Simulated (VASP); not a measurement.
Crystal: HfC.

```xyz
2
Lattice="0.0000 2.3350 2.3350 2.3350 0.0000 2.3350 2.3350 2.3350 0.0000" Properties=species:S:1:pos:R:3 pbc="T T T"
Hf    2.3350    2.3350    2.3350
C     0.0000    0.0000    0.0000
```

| Property | Result |
| --- | --- |
| Program | VASP 6.6.1 |
| Task | relaxation of cell and atoms |
| Functional | PBE |
| Potentials or basis | VASP PAW PBE potentials, release 64 (Hf_pv, C) |
| Cutoff | 600 eV |
| k mesh | 16 × 16 × 16 |
| Occupations | gaussian, width 0.1 eV |
| Spin | no spin polarisation |

At the start: pressure -3.5 GPa; volume 12.73 Å³/atom.

Problem. Where does the relaxation end?

Solution. Over 3 steps the energy falls by 2.1 meV/atom and the volume is 12.54 Å³/atom (-1.5 %); space group Fm-3m (No. 225, to 0.1 Å) before and after.

Step by step:
```tsv
step	energy change (eV)	largest force (eV/Å)	pressure (GPa)	volume (Å³)
1	0.0000	0.0000	-3.51	25.46
2	0.0081	0.0000	6.44	24.45
3	-0.0043	0.0000	-0.04	25.08
```

Final structure:
```xyz
2
Lattice="0.0000 2.3234 2.3234 2.3234 0.0000 2.3234 2.3234 2.3234 0.0000" Properties=species:S:1:pos:R:3 pbc="T T T"
Hf    2.3234    2.3234    2.3234
C     0.0000    0.0000    0.0000
```

Time and hardware: the PBE cell relaxation behind this (2 atoms in its input) took 2.2 min on one MPI rank of Intel Xeon 8481C. Command: `mpirun -np 1 vasp_std > vasp.out`. The host was shared with other jobs, which can slow a run.
